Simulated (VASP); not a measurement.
A run of VASP 6.6.1 is set up as follows.

Contents of INCAR:

```
SYSTEM = BiP
PREC = Accurate
ENCUT = 520
EDIFF = 1E-6
ISMEAR = -1
SIGMA = 0.02
LREAL = .False.
LASPH = .True.
NELM = 100
ALGO = Fast
ISIF = 2
LWAVE = .False.
LCHARG = .False.
LDIPOL = .True.
IDIPOL = 3
DIPOL = 0.5 0.5 0.500
GGA = PE
NBANDS = 17
```

The input KPOINTS:

```
Automatic mesh
0
Gamma
  12 12 1
  0 0 0
```

POSCAR

```
BiP
1.0
    3.8798743863      0.0000000000      0.0000000000
   -1.9399371932      3.3600697820      0.0000000000
    0.0000000000      0.0000000000     17.4754000000
P Bi
1 1
Direct
    0.3333333333      0.6666666667      0.4577856401
    0.6666666667      0.3333333333      0.5422143599
```

Potentials or basis: VASP PAW PBE potentials, release 64 (P, Bi_d).

Command:

```bash
$ cat potpaw_PBE.64/P/POTCAR potpaw_PBE.64/Bi_d/POTCAR > POTCAR
$ mpirun -np 1 vasp_std > vasp.out
```

Estimate the largest force.

0.003 eV/Å.

What does it give for the band gap on the k mesh?

1.45 eV.

Forces in eV/Å, atoms in the order of the input:
```
P    0.000  0.000  0.003
Bi   0.000  0.000 -0.003
```

Caveat: spin-orbit coupling is left out, which moves the levels of the heavy elements.

The PBE single point behind this (2 atoms in its input) took 62 s of wall time on one MPI rank of Intel Xeon 6975P-C (Granite Rapids). The host was shared, so the time is rough.
